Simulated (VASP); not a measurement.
GaSb, 2 atoms in the cell. The structure is orthorhombic, space group Imm2 (No. 44). The conventional cell has a = 4.282 Å, b = 4.390 Å, c = 6.132 Å, α = 90.00°, β = 90.00°, γ = 90.00°. Within 3.5 Å of Ga (site symmetry mm2) lie 4 Sb at 2.64 to 2.67 Å. Sb (site symmetry mm2) has 4 Ga at 2.64 to 2.67 Å within 3.5 Å.  This cell differs from its parent crystal: shear xy strain +2.5%.

* Program: VASP 6.6.1
* Task: single point
* Functional: r2SCAN
* Potentials or basis: VASP PAW PBE potentials, release 64 (Ga_d, Sb)
* Cutoff: 520 eV
* k mesh: 8 × 8 × 8
* Occupations: fermi-dirac, width 0.02 eV
* Spin: no spin polarisation
* Dipole correction: no
* Further INCAR settings: ALGO = Normal; EDIFF = 1e-06; NBANDS = 16

Potentials or basis: VASP PAW PBE potentials, release 64 (Ga_d, Sb).

Launch:

```console
$ cat potpaw_PBE.64/Ga_d/POTCAR potpaw_PBE.64/Sb/POTCAR > POTCAR
$ cp INCAR.step1 INCAR
$ mpirun -np 1 vasp_std > vasp.out
$ cp INCAR.step2 INCAR
$ mpirun -np 1 vasp_std > vasp.out
```

Hardware: 1 thread of AMD EPYC 7R43 64-Core Processor (Zen 3) (shared host).

Problem. How long does it take, and how much memory?

Solution. Wall time 4.6 min on 1 thread of AMD EPYC 7R43 64-Core Processor (Zen 3), on a shared host, peak memory 0.22 GiB. Counts: k points 95.
